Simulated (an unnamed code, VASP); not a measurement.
## SiNi: VASP beside the unnamed code

File INCAR:

```
SYSTEM = SiNi
PREC = Accurate
ENCUT = 600
EDIFF = 1E-6
ISMEAR = 0
SIGMA = 0.15
LREAL = .FALSE.
LASPH = .TRUE.
NELM = 120
ALGO = Normal
ISIF = 2
LWAVE = .FALSE.
LCHARG = .FALSE.
GGA = PE
NBANDS = 38
GGA_COMPAT = .FALSE.
```

KPOINTS

```
regular mesh
0
G
  12 12 10
  0 0 0
```

Contents of POSCAR:

```
SiNi
1.0
    3.0552835660      3.2583147222      0.0000000000
    3.0552835660     -3.2583147222      0.0000000000
    0.0000000000      0.0000000000     -4.7093899546
Si Ni
4 4
Direct
    0.5327301862      0.0327301862      0.1568172756
    0.0327301862      0.5327301862      0.1568172756
   -0.0327301862      0.9672698138      0.8431827244
    0.4672698138      0.4672698138      0.8431827244
    0.5117857888      0.0117857888      0.6576940233
    0.0117857888      0.5117857888      0.6576940233
   -0.0117857888     -0.0117857888      0.3423059767
    0.4882142112      0.4882142112      0.3423059767
```

Input for the unnamed code:

```yaml
crystal:
  lattice:
    - [3.055283566, 3.2583147222, 0.0]
    - [3.055283566, -3.2583147222, 0.0]
    - [0.0, 0.0, -4.7093899546]
  atoms:
    - { symbol: Si, position: [0.5327301862, 0.0327301862, 0.1568172756] }
    - { symbol: Si, position: [0.0327301862, 0.5327301862, 0.1568172756] }
    - { symbol: Si, position: [-0.0327301862, 0.9672698138, 0.8431827244] }
    - { symbol: Si, position: [0.4672698138, 0.4672698138, 0.8431827244] }
    - { symbol: Ni, position: [0.5117857888, 0.0117857888, 0.6576940233] }
    - { symbol: Ni, position: [0.0117857888, 0.5117857888, 0.6576940233] }
    - { symbol: Ni, position: [-0.0117857888, -0.0117857888, 0.3423059767] }
    - { symbol: Ni, position: [0.4882142112, 0.4882142112, 0.3423059767] }
basis:
  ecutwfc: 420
kpoints:
  mp_grid: { grid: [12, 12, 10] }
hamiltonian:
  xc: pbe
scf:
  occupations: { method: gaussian, width: 0.15 }
output:
  forces: true
  stress: true
  eigenvalues: true
```

Change from the starting cell: mode 17 (272.9 1/cm) frozen in, largest displacement -0.200 Å.

Alike in both runs: task single point; functional PBE; k mesh 12 × 12 × 10; occupations gaussian, width 0.15 eV; no spin polarisation.

|  | VASP | unnamed code |
| --- | --- | --- |
| version | VASP 6.6.1 | unnamed code |
| potentials or method | VASP PAW PBE potentials, release 64 (Si, Ni) | scalar-relativistic, plane waves, PAW |
| plane-wave cutoff (eV) | 600 | 420 |
| valence electrons in the cell | 56 | 88 |

|  | VASP | unnamed code | unnamed code less VASP |
| --- | --- | --- | --- |
| gap on the k mesh at the Fermi level (eV) | none | none | - |
| pressure (GPa) | 5.7 | 5.7 | -0.02 |
| traceless stress, the component that is largest in VASP (GPa) | 5.22 | 5.27 | +0.045 |
| rms of the force components (eV/Å) | 0.806 | 0.804 | -0.0021 |

Atom by atom the forces differ by 0.006 eV/Å (rms over components). A gap of «none» marks a metal or a gap that the smearing closes. With one functional, cell and mesh, what is left measures potentials, basis and numerics. VASP's potentials hold 56 valence electrons a cell and the unnamed code's 88, so a difference there can come from the potentials and not from the codes.

How long it took:

- unnamed code: 43 s of wall time on 2 threads of an Arm Neoverse V2, started by `dft run input.yaml --threads 2 --pin off --max-ram 5120MiB --backend cpu --events-out ev --progress --plain --runs-dir out`.

Each time is that of a single run on a host shared with other jobs, which can slow it. A time includes anything else that the run computed. The unnamed code was a development build.
